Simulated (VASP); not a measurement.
A run of VASP 6.6.1:

The input INCAR:

```
SYSTEM = Rb2Ge
PREC     = Accurate       ! precision mode
ENCUT    = 500            ! plane-wave cutoff, eV
EDIFF    = 1E-6           ! SCF threshold, eV
ISMEAR   = 0              ! smearing method
SIGMA    = 0.2            ! smearing width, eV
LREAL    = .FALSE.        ! projectors in reciprocal space
LASPH    = .TRUE.         ! aspherical terms in the spheres
NELM     = 120            ! most SCF steps
ALGO     = Normal         ! electronic algorithm
ISIF     = 2              ! what is computed and relaxed
LWAVE    = .FALSE.        ! write WAVECAR
LCHARG   = .FALSE.        ! write CHGCAR
GGA      = PE             ! functional
NBANDS   = 23             ! bands
GGA_COMPAT= .FALSE.
```

File KPOINTS:

```
Automatic mesh
0
G
  4 4 5
  0 0 0
```

The input POSCAR:

```
Rb2Ge
1.0
    3.0535434912     -5.1754370718      0.0000000000
    3.0535434912      5.1754370718      0.0000000000
    0.0000000000      0.0000000000      3.4754309296
Rb Ge
2 1
Direct
    0.3318441844      0.6681558156      0.5000000000
    0.6681558156      0.3318441844      0.5000000000
    0.0000000000      0.0000000000      0.0000000000
```

Potentials or basis: VASP PAW PBE potentials, release 64 (Rb_sv, Ge_d).

Command:

```sh
$ cat potpaw_PBE.64/Rb_sv/POTCAR potpaw_PBE.64/Ge_d/POTCAR > POTCAR
$ mpirun -np 1 vasp_std > vasp.out
```

Hardware: 1 thread of Intel Xeon 8481C, with other jobs on the host.

Question: How long does it take, and how much memory?

Answer: It took 29 s on 1 thread of Intel Xeon 8481C, with other jobs on the host, peak memory 0.26 GiB. Counts: scf iterations 13, k points 21.
